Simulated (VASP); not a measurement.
# HfTe2MoS2 (an interface model) in VASP: single point with PBEsol+D3(BJ)

Aim: the single point of HfTe2MoS2 (an interface model) with PBEsol+D3(BJ).

Everything below comes from runs of VASP 6.6.1. Logs are shortened: lines on timing, memory, paths and dates and some standing lists are left out, and cuts for length are marked.

## Step 1: The cell of the first run

The cell holds layers of an interface, 6 atoms: a = 3.444 Å, b = 3.444 Å, c = 24.700 Å, α = 90.00°, β = 90.00°, γ = 120.00°.

## Step 2: Single point, PBEsol+D3(BJ)

Input file INCAR:

```
SYSTEM = HfTe2MoS2
ALGO     = Normal         ! electronic algorithm
DIPOL    = 0.5 0.5 0.507
EDIFF    = 1E-6           ! SCF threshold, eV
ENCUT    = 400            ! plane-wave cutoff, eV
GGA      = PS             ! functional
GGA_COMPAT= .FALSE.      
IDIPOL   = 3            
ISIF     = 2              ! what is computed and relaxed
ISMEAR   = 0              ! smearing method
IVDW     = 12             ! dispersion correction
LASPH    = .TRUE.         ! aspherical terms in the spheres
LCHARG   = .TRUE.         ! write CHGCAR
LDIPOL   = .TRUE.       
LELF     = .TRUE.         ! ELF
LREAL    = .FALSE.        ! projectors in reciprocal space
LVACPOTAV= .TRUE.       
LVHAR    = .TRUE.       
LWAVE    = .FALSE.        ! write WAVECAR
NBANDS   = 33             ! bands
NELM     = 120            ! most SCF steps
NELMDL   = -8           
PREC     = Accurate       ! precision mode
SIGMA    = 0.04           ! smearing width, eV
```

Input file KPOINTS:

```
k-points
0
G
  12 12 1
  0 0 0
```

Input file POSCAR:

```
HfTe2MoS2
1.0
    3.4439768470      0.0000000000      0.0000000000
   -1.7219884235      2.9825714395      0.0000000000
    0.0000000000      0.0000000000     24.7000000000
Te Mo S Hf
2 1 2 1
Direct
    0.6666666667      0.3333333333      0.3073377022
    0.6666666667      0.3333333333      0.4543592669
    0.3333333333      0.6666666667      0.3807981822
    0.3333333333      0.6666666667      0.5728219728
    0.0000000000      0.0000000000      0.6953297062
    0.6666666667      0.3333333333      0.6342924408
```

Potentials or basis: VASP PAW PBE potentials, release 64 (Te, Mo_sv, S, Hf_pv).

On the command line:

```
$ cat potpaw_PBE.64/Te/POTCAR potpaw_PBE.64/Mo_sv/POTCAR potpaw_PBE.64/S/POTCAR potpaw_PBE.64/Hf_pv/POTCAR > POTCAR
$ mpirun -np 1 vasp_std > vasp.out
```

OUTCAR:

```text
SYSTEM = HfTe2MoS2
   EDIFF = 1E-6
   ENCUT = 400
   GGA = PS
   ISIF = 2
   ISMEAR = 0
   IVDW = 12
   LASPH = .TRUE.
   LREAL = .FALSE.
   NELM = 120
   NELMDL = -8
   PREC = Accurate
 IVDW          = 12

 ion  position               nearest neighbor table
   1  0.667  0.333  0.307-   3 2.69   3 2.69   3 2.69   2 3.63
   2  0.667  0.333  0.454-   3 2.69   3 2.69   3 2.69   1 3.63
   3  0.333  0.667  0.381-   1 2.69   1 2.69   1 2.69   2 2.69   2 2.69   2 2.69
   4  0.333  0.667  0.573-   6 2.50   6 2.50   6 2.50
   5  0.000  0.000  0.695-   6 2.50   6 2.50   6 2.50
   6  0.667  0.333  0.634-   5 2.50   5 2.50   5 2.50   4 2.50   4 2.50   4 2.50

  LATTYP: Found a hexagonal cell.
 ALAT       =     3.4439768470
 C/A-ratio  =     7.1719413624

  Lattice vectors:

 A1 = (   3.4439768470,   0.0000000000,   0.0000000000)
 A2 = (  -1.7219884235,   2.9825714395,   0.0000000000)
 A3 = (   0.0000000000,   0.0000000000,  24.7000000000)

Analysis of symmetry for initial positions (statically):
=====================================================================
 Subroutine PRICEL returns:
 Original cell was already a primitive cell.

 Routine SETGRP: Setting up the symmetry group for a
 hexagonal supercell.

 Subroutine GETGRP returns: Found  6 space group operations
 (whereof  6 operations were pure point group operations)
 out of a pool of 24 trial point group operations.

The static configuration has the point symmetry C_3v.

Analysis of symmetry for dynamics (positions and initial velocities):
=====================================================================
 Subroutine PRICEL returns:
 Original cell was already a primitive cell.

 Routine SETGRP: Setting up the symmetry group for a
 hexagonal supercell.

 Subroutine GETGRP returns: Found  6 space group operations
 (whereof  6 operations were pure point group operations)
 out of a pool of 24 trial point group operations.

The dynamic configuration has the point symmetry C_3v.

 Subroutine INISYM returns: Found  6 space group operations
 (whereof  6 operations are pure point group operations),
 and found     1 'primitive' translations

----------------------------------------------------------------------------------------

                                     Primitive cell

  volume of cell :     253.7161

  direct lattice vectors                    reciprocal lattice vectors
     3.443976847  0.000000000  0.000000000     0.290361998  0.167640578  0.000000000
    -1.721988424  2.982571440  0.000000000     0.000000000  0.335281156  0.000000000
     0.000000000  0.000000000 24.700000000     0.000000000  0.000000000  0.040485830

  length of vectors
     3.443976847  3.443976847 24.700000000     0.335281156  0.335281156  0.040485830

  position of ions in fractional coordinates (direct lattice)
     0.666666667  0.333333333  0.307337702
     0.666666667  0.333333333  0.454359267
     0.333333333  0.666666667  0.380798182
     0.333333333  0.666666667  0.572821973
     0.000000000  0.000000000  0.695329706
     0.666666667  0.333333333  0.634292441

  ion indices of the primitive-cell ions
   primitive index   ion index
                 1           1
                 2           2
                 3           3
                 4           4
                 5           5
                 6           6

----------------------------------------------------------------------------------------

 KPOINTS: k-points

Automatic generation of k-mesh.
 Grid dimensions read from file:
 generate k-points for:   12   12    1

 Generating k-lattice:

  Cartesian coordinates                     Fractional coordinates (reciprocal lattice)
     0.024196833  0.013970048  0.000000000     0.083333333 -0.000000000  0.000000000
     0.000000000  0.027940096  0.000000000     0.000000000  0.083333333  0.000000000
     0.000000000  0.000000000  0.040485830     0.000000000  0.000000000  1.000000000

  Length of vectors
     0.027940096  0.027940096  0.040485830

  Shift w.r.t. Gamma in fractional coordinates (k-lattice)
     0.000000000  0.000000000  0.000000000

 Subroutine IBZKPT returns following result:
 ===========================================

 Found     19 irreducible k-points:

 Following reciprocal coordinates:
            Coordinates               Weight
  0.000000  0.000000  0.000000      1.000000
  0.083333  0.000000  0.000000      6.000000
  0.166667  0.000000  0.000000      6.000000
  0.250000  0.000000  0.000000      6.000000
  0.333333  0.000000  0.000000      6.000000
  0.416667  0.000000  0.000000      6.000000
[... 11 lines left out ...]
  0.333333  0.250000  0.000000     12.000000
  0.333333  0.333333  0.000000      2.000000
   k-points           NKPTS =     19   k-points in BZ     NKDIM =     19   number of bands    NBANDS=     33
   number of dos      NEDOS =    301   number of ions     NIONS =      6
   total plane-waves  NPLWV =  93312
   dimension x,y,z NGX =    24 NGY =   24 NGZ =  162
   dimension x,y,z NGXF=    48 NGYF=   48 NGZF=  324
   ions per type =               2   1   2   1
   NGX,Y,Z   is equivalent  to a cutoff of  11.59, 11.59, 10.90 a.u.
   NGXF,Y,Z  is equivalent  to a cutoff of  23.17, 23.17, 21.81 a.u.
 SYSTEM =  HfTe2MoS2
   PREC   = accura    normal or accurate (medium, high low for compatibility)
   ISTART =      0    job   : 0-new  1-cont  2-samecut
   ICHARG =      2    charge: 1-file 2-atom 10-const
   ISPIN  =      1    spin polarized calculation?
   LNONCOLLINEAR =      F non collinear calculations
   LSORBIT =      F    spin-orbit coupling
   LASPH  =      T    aspherical Exc in radial PAW
   ENCUT  =  400.0 eV  29.40 Ry    5.42 a.u.   5.62  5.62 40.28*2*pi/ulx,y,z
   NELM   =    120;   NELMIN=  2; NELMDL= -8     # of ELM steps
   EDIFF  = 0.1E-05   stopping-criterion for ELM
   LREAL  =      F    real-space projection
   EDIFFG = 0.1E-04   stopping-criterion for IOM
   NSW    =      0    number of steps for IOM
   IBRION =     -1    ionic relax: 0-MD 1-quasi-New 2-CG
   NFREE  =      0    steps in history (QN), initial steepest desc. (CG)
   ISIF   =      2    stress and relaxation
   ISYM   =      2    0-nonsym 1-usesym 2-fastsym
   POTIM  = 0.5000    time-step for ionic-motion
   TEBEG  =    0.0;   TEEND  =   0.0 temperature during run
   PSTRESS=    0.0 pullay stress
   NELECT =      48.0000    total number of electrons
   NUPDOWN=      -1.0000    fix difference up-down
   EMIN   =  10.00;   EMAX   =-10.00  energy-range for DOS
   EFERMI =   0.00;   METHOD = LEGACY
   ISMEAR =     0;   SIGMA  =   0.04  broadening in eV -4-tet -1-fermi 0-gaus
   EFERMI_NEDOS =   21; number of points for ismear=-14 and -15
   IALGO  =     38    algorithm
   IMIX   =      4    mixing-type and parameters
     AMIX     =   0.40;   BMIX     =  1.00
     AMIX_MAG =   1.60;   BMIX_MAG =  1.00
  volume/ion in A,a.u.               =      42.29       285.36
  Fermi-wavevector in a.u.,A,eV,Ry     =   0.939808  1.775980 12.017202  0.883239
  Thomas-Fermi vector in A             =   2.067157
   LORBIT       =      0    0 simple, 1 ext, 2 COOP (PROOUT), +10 PAW based schemes
   GGA     = PS    functional components
   LHFCALC =     F    Hartree Fock is set to
   AEXX    =    0.0000 exact exchange contribution
   IVDW    =    12    specifies the selected vdW correction
   LEPSILON=     F    determine dielectric tensor
   LRPA    =     F    only Hartree local field effects (RPA)
 non-spin polarized calculation
 Gauss-broadening in eV      SIGMA  =   0.04
  energy-cutoff  :      400.00
  volume of cell :      253.72
 maximum number of plane-waves:      4649
 NGX is ok and might be reduce to    24
   NGX = 11   NGY = 11   NGZ = 81

 dipolmoment           0.000000      0.000000     -0.002138 electrons x Angstroem

 number of electron      47.9999992 magnetization

 dipolmoment           0.000000      0.000000      0.028374 electrons x Angstroem

 Free energy of the ion-electron system (eV)
  ---------------------------------------------------
  ext. energy  EPLUGINS =         0.00000000
  ---------------------------------------------------
  free energy    TOTEN  =       -43.52169717 eV

  energy without entropy =      -43.52076052  energy(sigma->0) =      -43.52122884

 E-fermi :   1.0290     XC(G=0):  -5.9319

 val. band max:        1.0217571165   @ k =   0.5000   0.0000   0.0000
 cond. band min:       1.0519928733   @ k =   0.3333   0.3333   0.0000
 fundamental gap:      0.0302357567
 Fermi energy:         1.0290189697

 k-point     1 :       0.0000    0.0000    0.0000
  band No.  band energies     occupation
      1     -59.4210      2.00000
      2     -33.6633      2.00000
      3     -33.4759      2.00000
      4     -33.4759      2.00000
      5     -30.0152      2.00000
      6     -29.8559      2.00000
[... 25 lines left out ...]
     32       5.4583      0.00000
     33       5.9336      0.00000

 k-point     2 :       0.0833    0.0000    0.0000
  band No.  band energies     occupation
      1     -59.4201      2.00000
      2     -33.6608      2.00000
      3     -33.4872      2.00000
      4     -33.4785      2.00000
      5     -30.0105      2.00000
      6     -29.8793      2.00000
[... 25 lines left out ...]
     32       5.5931      0.00000
     33       5.6320      0.00000
[... 574 lines left out ...]
     32       5.7161      0.00000
     33       6.3440      0.00000

 k-point    19 :       0.3333    0.3333    0.0000
  band No.  band energies     occupation
      1     -59.4059      2.00000
      2     -33.6213      2.00000
      3     -33.6011      2.00000
      4     -33.5808      2.00000
      5     -30.0902      2.00000
      6     -30.0897      2.00000
[... 25 lines left out ...]
     32       5.9354      0.00000
     33       6.2573      0.00000

------------------------ aborting loop because EDIFF is reached ----------------------------------------

 Edisp (eV)   -2.17267

 E8    (eV) :    -1.4926

  FORCE on cell =-STRESS in cart. coord.  units (eV):
  Direction    XX          YY          ZZ          XY          YZ          ZX
  --------------------------------------------------------------------------------------
  -------------------------------------------------------------------------------------
  Total       1.93810     1.93810    -0.18024    -0.00000     0.00000    -0.00000
  in kB      12.23877    12.23877    -1.13822    -0.00000     0.00000    -0.00000
  external pressure =        7.78 kB  Pullay stress =        0.00 kB

 VOLUME and BASIS-vectors are now :
 -----------------------------------------------------------------------------
  energy-cutoff  :      400.00
  volume of cell :      253.72
      direct lattice vectors                 reciprocal lattice vectors
     3.443976847  0.000000000  0.000000000     0.290361998  0.167640578  0.000000000
    -1.721988424  2.982571440  0.000000000     0.000000000  0.335281156  0.000000000
     0.000000000  0.000000000 24.700000000     0.000000000  0.000000000  0.040485830

 POSITION                                       TOTAL-FORCE (eV/Angst)
 -----------------------------------------------------------------------------------
      1.72199      0.99419      7.59124         0.000000     -0.000000     -0.032023
      1.72199      0.99419     11.22267         0.000000     -0.000000      0.028644
     -0.00000      1.98838      9.40572        -0.000000      0.000000      0.000678
     -0.00000      1.98838     14.14870        -0.000000      0.000000      0.051573
      0.00000      0.00000     17.17464         0.000000     -0.000000     -0.046773
      1.72199      0.99419     15.66702         0.000000     -0.000000     -0.002099
 -----------------------------------------------------------------------------------
    total drift:                                0.000000     -0.000000      0.000308

  FREE ENERGIE OF THE ION-ELECTRON SYSTEM (eV)
  ---------------------------------------------------
  free  energy   TOTEN  =       -45.6943648466 eV

  energy  without entropy=      -45.6934281937  energy(sigma->0) =      -45.69389652

 vacuum level on the upper side and lower side of the slab         6.459         5.961
```

Run time: 8.4 min. Hardware: 1 thread of Intel Xeon (Emerald Rapids), shared host; peak memory 0.37 GiB.

What came out:

```yaml
Free_energy: -45.6944 eV
Largest_force: 0.052 eV/Å
Band_gap_on_the_k_mesh: zero (bands 24 and 25 overlap by 0.03 eV)
Dispersion_energy_per_atom: -0.362 eV
```

Forces on the atoms (eV/Å):
```
Te   0.000  0.000 -0.032
Te   0.000  0.000  0.029
Mo   0.000  0.000  0.001
S    0.000  0.000  0.052
S    0.000  0.000 -0.047
Hf   0.000  0.000 -0.002
```

Levels at points of the mesh, in eV from the Fermi level:
| k point | band 22 | band 23 | band 24 | band 25 | band 26 | band 27 |
| --- | --- | --- | --- | --- | --- | --- |
| (0.00, 0.00, 0.00) | -0.52 | -0.52 | -0.33 | 1.42 | 1.42 | 1.82 |
| (0.50, 0.00, 0.00) | -1.62 | -0.78 | -0.04 | -0.01 | 1.69 | 1.97 |

Caveat: the PAW data sets were made with another functional, which shifts forces and pressure a little; spin-orbit coupling is left out, which moves the levels of the heavy elements.

The gap in the log of VASP goes by the Fermi energy; the results here count the filled bands.